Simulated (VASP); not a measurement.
Input of a VASP 6.6.1 run:

POSCAR

```
PbS
1.0
    0.0000000000      2.9872326494      2.9872326494
    2.9872326494      0.0000000000      2.9872326494
    2.9872326494      2.9872326494      0.0000000000
Pb S
1 1
Direct
    0.0000000000      0.0000000000      0.0000000000
    0.5000000000      0.5000000000      0.5000000000
```

File INCAR.step1:

```
PREC = Accurate ; ENCUT = 400
EDIFF = 1E-5 ; ISMEAR = 0
SIGMA = 0.01 ; LREAL = False
LASPH = True ; NELM = 120
ALGO = Normal ; ISIF = 2
LWAVE = True ; LCHARG = False
NBANDS = 17 ; GGA = PE
GGA_COMPAT = False
```

Contents of INCAR.step2:

```
PREC = Accurate ; ENCUT = 400
EDIFF = 1E-6 ; ISMEAR = 0
SIGMA = 0.01 ; LREAL = False
LASPH = True ; NELM = 120
ALGO = Normal ; ISIF = 2
LWAVE = False ; LCHARG = False
GGA = PE ; LHFCALC = True
HFSCREEN = 0.2079 ; PRECFOCK = Normal
NBANDS = 17 ; ISTART = 1
GGA_COMPAT = False
```

KPOINTS

```
Automatic mesh
0
Gamma
  4 4 4
```

Potentials or basis: VASP PAW PBE potentials, release 64 (Pb_d, S).

Command:

```sh
$ cat potpaw_PBE.64/Pb_d/POTCAR potpaw_PBE.64/S/POTCAR > POTCAR
$ cp INCAR.step1 INCAR
$ mpirun -np 1 vasp_std > vasp.out
$ cp INCAR.step2 INCAR
$ mpirun -np 1 vasp_std > vasp.out
```

Q: Estimate the band gap on the k mesh.

A: 0.89 eV.

Q: What does it give for the pressure?

A: -0.1 GPa.

Caveat: the k points lie up to 0.46 Å⁻¹ apart; the PAW data sets were made with another functional, which shifts forces and pressure a little; spin-orbit coupling is left out, which moves the levels of the heavy elements. A k mesh can miss the band edges.

The HSE06 single point behind this (2 atoms in its input) took 4.6 min on one MPI rank of Intel Xeon 8481C. The host was shared, so the time is rough.
